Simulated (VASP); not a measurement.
# CaO (Fm-3m) in VASP: a series of runs

The runs below take CaO through relaxation of cell and atoms, with PBE.

Everything below comes from runs of VASP 6.6.1. Logs are shortened: lines on timing, memory, paths and dates and some standing lists are left out, and cuts for length are marked.

## (1) The cell of the first run

It takes space group Fm-3m (No. 225, cubic). The conventional cell has a = 4.504 Å, b = 4.504 Å, c = 4.504 Å, α = 90.00°, β = 90.00°, γ = 90.00°. Within 3.0 Å of Ca (site symmetry m-3m) lie 6 O at 2.25 Å. O (site symmetry m-3m) has 6 Ca at 2.25 Å within 3.0 Å.

## (2) Relaxation of cell and atoms, PBE, target pressure 35 GPa, at which the enthalpy is minimised

Input file INCAR:

```
PREC = Accurate
ENCUT = 600
EDIFF = 1E-7
ISMEAR = 0
SIGMA = 0.02
LREAL = F
LASPH = T
NELM = 120
ALGO = Normal
ISIF = 3
LWAVE = F
LCHARG = F
GGA = PE
IBRION = 2
NSW = 100
EDIFFG = -0.002
PSTRESS = 350.0
GGA_COMPAT = F
NELMIN = 4
```

Input file KPOINTS:

```
Automatic mesh
0
Gamma
  12 12 12
```

Input file POSCAR:

```
CaO
1.0
    0.0000000000      2.2519661222      2.2519661222
    2.2519661222      0.0000000000      2.2519661222
    2.2519661222      2.2519661222      0.0000000000
Ca O
1 1
Direct
    0.0000000000      0.0000000000      0.0000000000
    0.5000000000      0.5000000000      0.5000000000
```

Potentials or basis: VASP PAW PBE potentials, release 64 (Ca_sv, O).

Started as:

```bash
$ cat potpaw_PBE.64/Ca_sv/POTCAR potpaw_PBE.64/O/POTCAR > POTCAR
$ mpirun -np 1 vasp_std > vasp.out
```

OUTCAR:

```text
PREC = Accurate
   ENCUT = 600
   EDIFF = 1E-7
   ISMEAR = 0
   LREAL = F
   LASPH = T
   NELM = 120
   ISIF = 3
   GGA = PE
   IBRION = 2
   NSW = 100
   EDIFFG = -0.002
   PSTRESS = 350.0
   NELMIN = 4

 ion  position               nearest neighbor table
   1  0.000  0.000  0.000-   2 2.25   2 2.25   2 2.25   2 2.25   2 2.25   2 2.25
   2  0.500  0.500  0.500-   1 2.25   1 2.25   1 2.25   1 2.25   1 2.25   1 2.25

  LATTYP: Found a face centered cubic cell.
 ALAT       =     4.5039322444

  Lattice vectors:

 A1 = (   0.0000000000,   2.2519661222,   2.2519661222)
 A2 = (   2.2519661222,   0.0000000000,   2.2519661222)
 A3 = (   2.2519661222,   2.2519661222,   0.0000000000)

Analysis of symmetry for initial positions (statically):
=====================================================================
 Subroutine PRICEL returns:
 Original cell was already a primitive cell.

 Routine SETGRP: Setting up the symmetry group for a
 face centered cubic supercell.

 Subroutine GETGRP returns: Found 48 space group operations
 (whereof 48 operations were pure point group operations)
 out of a pool of 48 trial point group operations.

The static configuration has the point symmetry O_h .

Analysis of symmetry for dynamics (positions and initial velocities):
=====================================================================
 Subroutine PRICEL returns:
 Original cell was already a primitive cell.

 Routine SETGRP: Setting up the symmetry group for a
 face centered cubic supercell.

 Subroutine GETGRP returns: Found 48 space group operations
 (whereof 48 operations were pure point group operations)
 out of a pool of 48 trial point group operations.

The dynamic configuration has the point symmetry O_h .

 Subroutine INISYM returns: Found 48 space group operations
 (whereof 48 operations are pure point group operations),
 and found     1 'primitive' translations

----------------------------------------------------------------------------------------

                                     Primitive cell

  volume of cell :      22.8410

  direct lattice vectors                    reciprocal lattice vectors
     0.000000000  2.251966122  2.251966122    -0.222028207  0.222028207  0.222028207
     2.251966122  0.000000000  2.251966122     0.222028207 -0.222028207  0.222028207
     2.251966122  2.251966122  0.000000000     0.222028207  0.222028207 -0.222028207

  length of vectors
[... 95 lines left out ...]
   EMIN   =  10.00;   EMAX   =-10.00  energy-range for DOS
   EFERMI =   0.00;   METHOD = LEGACY
   ISMEAR =     0;   SIGMA  =   0.02  broadening in eV -4-tet -1-fermi 0-gaus
   EFERMI_NEDOS =   21; number of points for ismear=-14 and -15
   IALGO  =     38    algorithm
   IMIX   =      4    mixing-type and parameters
     AMIX     =   0.40;   BMIX     =  1.00
     AMIX_MAG =   1.60;   BMIX_MAG =  1.00
  volume/ion in A,a.u.               =      11.42        77.07
  Fermi-wavevector in a.u.,A,eV,Ry     =   1.453928  2.747526 28.761455  2.113907
  Thomas-Fermi vector in A             =   2.571138
   LORBIT       =      0    0 simple, 1 ext, 2 COOP (PROOUT), +10 PAW based schemes
   GGA     = PE    functional components
   LHFCALC =     F    Hartree Fock is set to
   AEXX    =    0.0000 exact exchange contribution
   IVDW    =     0    specifies the selected vdW correction
   LEPSILON=     F    determine dielectric tensor
   LRPA    =     F    only Hartree local field effects (RPA)
 conjugate gradient relaxation of ions
 non-spin polarized calculation
 Gauss-broadening in eV      SIGMA  =   0.02
  energy-cutoff  :      600.00
  volume of cell :       22.84
 maximum number of plane-waves:       778
 NGX is ok and might be reduce to    28

--------------------------------------- Ionic step        1  -------------------------------------------

 number of electron      15.9999999 magnetization

 Free energy of the ion-electron system (eV)
  ---------------------------------------------------
  ext. energy  EPLUGINS =         0.00000000
  ---------------------------------------------------
  free energy    TOTEN  =       -12.28834847 eV

  energy without entropy =      -12.28834847  energy(sigma->0) =      -12.28834847

------------------------ aborting loop because EDIFF is reached ----------------------------------------

  FORCE on cell =-STRESS in cart. coord.  units (eV):
  Direction    XX          YY          ZZ          XY          YZ          ZX
  --------------------------------------------------------------------------------------
  -------------------------------------------------------------------------------------
  Total        5.1662962      5.1662962      5.1662962      0.0000000      0.0000000      0.0000000
  in kB      362.3884351    362.3884351    362.3884351      0.0000000      0.0000000      0.0000000
  external PRESSURE =      12.3884351 kB  Pullay stress =     350.0000000 kB
[... 63 lines left out ...]
--------------------------------------- Ionic step        3  -------------------------------------------

 number of electron      15.9999999 magnetization

 Free energy of the ion-electron system (eV)
  ---------------------------------------------------
  ext. energy  EPLUGINS =         0.00000000
  ---------------------------------------------------
  free energy    TOTEN  =       -12.31399497 eV

  energy without entropy =      -12.31399497  energy(sigma->0) =      -12.31399497

 E-fermi :   3.6980     XC(G=0): -11.4398

 val. band max:        3.5546635329   @ k =   0.0000   0.0000   0.0000
 cond. band min:       7.0350304687   @ k =   0.5000   0.5000   0.0000
 fundamental gap:      3.4803669358
 Fermi energy:         3.6979866365

 k-point     1 :       0.0000    0.0000    0.0000
  band No.  band energies     occupation
      1     -33.3996      2.00000
      2     -13.9548      2.00000
      3     -13.9548      2.00000
      4     -13.9548      2.00000
      5     -12.3507      2.00000
      6       3.5547      2.00000
      7       3.5547      2.00000
      8       3.5547      2.00000
      9       9.9929      0.00000
     10      10.1866      0.00000
     11      10.1866      0.00000
     12      10.1866      0.00000
[... 331 lines left out ...]
 k-point    24 :      -0.4167    0.1667    0.0000
  band No.  band energies     occupation
      1     -33.1409      2.00000
      2     -15.9329      2.00000
      3     -14.3036      2.00000
      4     -14.0881      2.00000
      5     -10.4955      2.00000
      6       0.9080      2.00000
      7       2.0481      2.00000
      8       2.1848      2.00000
      9      11.2486      0.00000
     10      11.6416      0.00000
     11      12.9706      0.00000
     12      14.1434      0.00000

 [... further k-points ...]
[... 5 lines left out ...]
  --------------------------------------------------------------------------------------
  -------------------------------------------------------------------------------------
  Total        5.0154195      5.0154195      5.0154195     -0.0000000     -0.0000000      0.0000000
  in kB      350.0370941    350.0370941    350.0370941     -0.0000000     -0.0000000      0.0000000
  external PRESSURE =       0.0370941 kB  Pullay stress =     350.0000000 kB
[... 21 lines left out ...]
  energy  without entropy=      -12.3139949693  energy(sigma->0) =      -12.31399497

  enthalpy is  TOTEN    =        -7.2991069277 eV   P V=        5.0148880417

 reached required accuracy - stopping structural energy minimisation
```

CONTCAR:

```text
CaO
   1.00000000000000
    -0.0000000000000000    2.2557515340139793    2.2557515340139793
     2.2557515340139793    0.0000000000000000    2.2557515340139793
     2.2557515340139793    2.2557515340139793    0.0000000000000000
  Ca              O
     1     1
Direct
     0.0000000000000000    0.0000000000000000    0.0000000000000000
     0.5000000000000000    0.5000000000000000    0.5000000000000000

  0.00000000E+00  0.00000000E+00  0.00000000E+00
  0.00000000E+00  0.00000000E+00  0.00000000E+00
```

Run time: 70 s. Hardware: 1 thread of Intel Xeon (Emerald Rapids), shared host; peak memory 0.18 GiB.

What came out:

* Free energy: -12.3140 eV
* Relaxed volume: 11.48 Å³/atom
* Relaxed cell: a = 3.190 Å, b = 3.190 Å, c = 3.190 Å, α = 60.00°, β = 60.00°, γ = 60.00°
* Space group after relaxing (to 0.1 Å): Fm-3m (No. 225)
* Energy change on relaxing (the run minimises the enthalpy): -12.8 meV/atom
* Ionic steps: 3
* Pressure after relaxing: 35.0 GPa
* Band gap on the k mesh: 3.48 eV (least direct gap 3.77 eV)

Step by step:
```csv
step,energy change (eV),largest force (eV/Å),pressure (GPa),volume (Å³)
1,0.0000,0.0000,36.24,22.84
2,-0.0635,0.0000,33.16,23.13
3,-0.0256,0.0000,35.00,22.96
```

Final structure:
```
Ca O
1.0
     0.00000    2.25575    2.25575
     2.25575    0.00000    2.25575
     2.25575    2.25575    0.00000
Ca O
1 1
Direct
  0.00000 0.00000 0.00000
  0.50000 0.50000 0.50000
```

Levels at points of the mesh, in eV from the valence-band top:
```
           k point  band 6  band 7  band 8  band 9  band 10  band 11
(0.00, 0.00, 0.00)    0.00    0.00    0.00    6.44     6.63     6.63
(0.50, 0.00, 0.00)   -3.12   -1.65   -1.65    7.95     9.40     9.40
(0.50, 0.50, 0.00)   -1.11   -0.29   -0.29    3.48     9.55     9.98
```

Caveat: the cell is relaxed towards a set pressure, so the run minimises the enthalpy, not the energy.

## (3) Relaxation of cell and atoms, PBE, target pressure 35 GPa, at which the enthalpy is minimised

This run uses another cell than the first one, of 13.94 Å³/atom.

Input file INCAR:

```
PREC = Accurate
ENCUT = 600
EDIFF = 1E-7
ISMEAR = 0
SIGMA = 0.02
LREAL = False
LASPH = True
NELM = 120
ALGO = Normal
ISIF = 3
LWAVE = False
LCHARG = False
GGA = PE
IBRION = 2
NSW = 100
EDIFFG = -0.002
PSTRESS = 350.0
GGA_COMPAT = False
NELMIN = 4
```

KPOINTS is that of step 2.

Input file POSCAR:

```
CaO
1.0
    0.0000000000      2.4065000000      2.4065000000
    2.4065000000      0.0000000000      2.4065000000
    2.4065000000      2.4065000000      0.0000000000
Ca O
1 1
Direct
    0.0000000000      0.0000000000      0.0000000000
    0.5000000000      0.5000000000      0.5000000000
```

Potentials or basis: VASP PAW PBE potentials, release 64 (Ca_sv, O).

Started as:

```bash
$ cat potpaw_PBE.64/Ca_sv/POTCAR potpaw_PBE.64/O/POTCAR > POTCAR
$ mpirun -np 1 vasp_std > vasp.out
```

OUTCAR:

```text
PREC = Accurate
   ENCUT = 600
   EDIFF = 1E-7
   ISMEAR = 0
   LREAL = False
   LASPH = True
   NELM = 120
   ISIF = 3
   GGA = PE
   IBRION = 2
   NSW = 100
   EDIFFG = -0.002
   PSTRESS = 350.0
   NELMIN = 4

 ion  position               nearest neighbor table
   1  0.000  0.000  0.000-   2 2.41   2 2.41   2 2.41   2 2.41   2 2.41   2 2.41
   2  0.500  0.500  0.500-   1 2.41   1 2.41   1 2.41   1 2.41   1 2.41   1 2.41

  LATTYP: Found a face centered cubic cell.
 ALAT       =     4.8130000000

  Lattice vectors:

 A1 = (   0.0000000000,   2.4065000000,   2.4065000000)
 A2 = (   2.4065000000,   0.0000000000,   2.4065000000)
 A3 = (   2.4065000000,   2.4065000000,   0.0000000000)

Analysis of symmetry for initial positions (statically):
=====================================================================
 Subroutine PRICEL returns:
 Original cell was already a primitive cell.

 Routine SETGRP: Setting up the symmetry group for a
 face centered cubic supercell.

 Subroutine GETGRP returns: Found 48 space group operations
 (whereof 48 operations were pure point group operations)
 out of a pool of 48 trial point group operations.

The static configuration has the point symmetry O_h .

Analysis of symmetry for dynamics (positions and initial velocities):
=====================================================================
 Subroutine PRICEL returns:
 Original cell was already a primitive cell.

 Routine SETGRP: Setting up the symmetry group for a
 face centered cubic supercell.

 Subroutine GETGRP returns: Found 48 space group operations
 (whereof 48 operations were pure point group operations)
 out of a pool of 48 trial point group operations.

The dynamic configuration has the point symmetry O_h .

 Subroutine INISYM returns: Found 48 space group operations
 (whereof 48 operations are pure point group operations),
 and found     1 'primitive' translations

----------------------------------------------------------------------------------------

[... 125 lines left out ...]
 Gauss-broadening in eV      SIGMA  =   0.02
  energy-cutoff  :      600.00
  volume of cell :       27.87
 maximum number of plane-waves:       950
   NGX = 13   NGY = 13   NGZ = 13

--------------------------------------- Ionic step        1  -------------------------------------------

 number of electron      15.9999998 magnetization

 Free energy of the ion-electron system (eV)
  ---------------------------------------------------
  ext. energy  EPLUGINS =         0.00000000
  ---------------------------------------------------
  free energy    TOTEN  =       -12.80506882 eV

  energy without entropy =      -12.80506882  energy(sigma->0) =      -12.80506882

------------------------ aborting loop because EDIFF is reached ----------------------------------------

  FORCE on cell =-STRESS in cart. coord.  units (eV):
  Direction    XX          YY          ZZ          XY          YZ          ZX
  --------------------------------------------------------------------------------------
  -------------------------------------------------------------------------------------
  Total        0.2921438      0.2921438      0.2921438      0.0000000      0.0000000      0.0000000
  in kB       16.7926655     16.7926655     16.7926655      0.0000000      0.0000000      0.0000000
  external PRESSURE =    -333.2073345 kB  Pullay stress =     350.0000000 kB
[... 215 lines left out ...]
--------------------------------------- Ionic step        7  -------------------------------------------

 number of electron      15.9999999 magnetization

 Free energy of the ion-electron system (eV)
  ---------------------------------------------------
  ext. energy  EPLUGINS =         0.00000000
  ---------------------------------------------------
  free energy    TOTEN  =       -12.32351085 eV

  energy without entropy =      -12.32351085  energy(sigma->0) =      -12.32351085

 E-fermi :   3.6994     XC(G=0): -11.4406

 val. band max:        3.5537453679   @ k =   0.0000   0.0000   0.0000
 cond. band min:       7.0355335621   @ k =   0.5000   0.5000   0.0000
 fundamental gap:      3.4817881942
 Fermi energy:         3.6994198468

 k-point     1 :       0.0000    0.0000    0.0000
  band No.  band energies     occupation
      1     -33.3986      2.00000
      2     -13.9535      2.00000
      3     -13.9535      2.00000
      4     -13.9535      2.00000
      5     -12.3496      2.00000
      6       3.5537      2.00000
      7       3.5537      2.00000
      8       3.5537      2.00000
      9       9.9950      0.00000
     10      10.1874      0.00000
     11      10.1874      0.00000
     12      10.1874      0.00000
[... 331 lines left out ...]
 k-point    24 :      -0.4167    0.1667    0.0000
  band No.  band energies     occupation
      1     -33.1398      2.00000
      2     -15.9325      2.00000
      3     -14.3025      2.00000
      4     -14.0869      2.00000
      5     -10.4937      2.00000
      6       0.9072      2.00000
      7       2.0473      2.00000
      8       2.1841      2.00000
      9      11.2495      0.00000
     10      11.6429      0.00000
     11      12.9719      0.00000
     12      14.1453      0.00000

 [... further k-points ...]
[... 5 lines left out ...]
  --------------------------------------------------------------------------------------
  -------------------------------------------------------------------------------------
  Total        5.0149071      5.0149071      5.0149071      0.0000000     -0.0000000      0.0000000
  in kB      350.0600044    350.0600044    350.0600044      0.0000000     -0.0000000      0.0000000
  external PRESSURE =       0.0600044 kB  Pullay stress =     350.0000000 kB
[... 21 lines left out ...]
  energy  without entropy=      -12.3235108544  energy(sigma->0) =      -12.32351085

  enthalpy is  TOTEN    =        -7.3094633261 eV   P V=        5.0140475284

 reached required accuracy - stopping structural energy minimisation
```

OSZICAR:

```text
N       E                     dE             d eps       ncg     rms          rms(c)
DAV:   1     0.142594190926E+03    0.14259E+03   -0.95113E+03  1728   0.152E+03
[... 76 lines left out ...]
DAV:   2    -0.123235347020E+02    0.13436E-03   -0.44044E-04  1892   0.216E-01    0.343E-02
DAV:   3    -0.123235077783E+02    0.26924E-04   -0.63539E-05  2804   0.113E-01    0.113E-02
DAV:   4    -0.123235070488E+02    0.72953E-06   -0.19962E-05  2700   0.420E-02    0.448E-03
DAV:   5    -0.123235071982E+02   -0.14935E-06   -0.21834E-07  1988   0.558E-03    0.435E-03
DAV:   6    -0.123235101535E+02   -0.29554E-05   -0.14949E-06  2748   0.776E-03    0.165E-03
DAV:   7    -0.123235108927E+02   -0.73913E-06   -0.16552E-07  1972   0.384E-03    0.337E-04
DAV:   8    -0.123235108544E+02    0.38227E-07   -0.14182E-08   892   0.120E-03
   7 F= -.73094633E+01 E0= -.73094633E+01  d E =-.160335E-04
```

It took 3.2 min on 1 thread of Intel Xeon 8481C, shared host; peak memory 0.19 GiB.

What came out:

```
Free energy                                                : -12.3235 eV
Relaxed volume                                             : 11.48 Å³/atom
Relaxed cell                                               : a = 3.190 Å, b = 3.190 Å, c = 3.190 Å, α = 60.00°, β = 60.00°, γ = 60.00°
Space group after relaxing (to 0.1 Å)                      : Fm-3m (No. 225)
Energy change on relaxing (the run minimises the enthalpy) : +240.8 meV/atom
Ionic steps                                                : 7
Pressure after relaxing                                    : 35.0 GPa
Band gap on the k mesh                                     : 3.48 eV (least direct gap 3.78 eV)
```

Step by step:
```
step  energy change (eV)  largest force (eV/Å)  pressure (GPa)  volume (Å³)
   1              0.0000                0.0000            1.68        27.87
   2              2.9727                0.0000          137.24        17.74
   3              0.4204                0.0000           31.97        23.25
   4              0.4667                0.0000           34.28        23.02
   5              0.4863                0.0000           35.24        22.93
   6              0.4753                0.0000           34.70        22.98
   7              0.4816                0.0000           35.01        22.95
```

Final structure:
```cif
data_structure
_symmetry_space_group_name_H-M 'P 1'
_symmetry_Int_Tables_number 1
_cell_length_a 3.1899
_cell_length_b 3.1899
_cell_length_c 3.1899
_cell_angle_alpha 60.000
_cell_angle_beta 60.000
_cell_angle_gamma 60.000
_cell_volume 22.95
loop_
_atom_site_label
_atom_site_type_symbol
_atom_site_fract_x
_atom_site_fract_y
_atom_site_fract_z
_atom_site_occupancy
Ca1 Ca 0.00000 0.00000 0.00000 1
O1 O 0.50000 0.50000 0.50000 1
```

Levels at points of the mesh, in eV from the valence-band top:
```tsv
k point	band 6	band 7	band 8	band 9	band 10	band 11
(0.00, 0.00, 0.00)	0.00	0.00	0.00	6.44	6.63	6.63
(0.50, 0.00, 0.00)	-3.12	-1.65	-1.65	7.96	9.40	9.40
(0.50, 0.50, 0.00)	-1.11	-0.29	-0.29	3.48	9.56	9.98
```

Caveat: the cell is relaxed towards a set pressure, so the run minimises the enthalpy, not the energy; the volume moved by over 15 % at a fixed basis, so the end points are rough. A k mesh can miss the band edges.
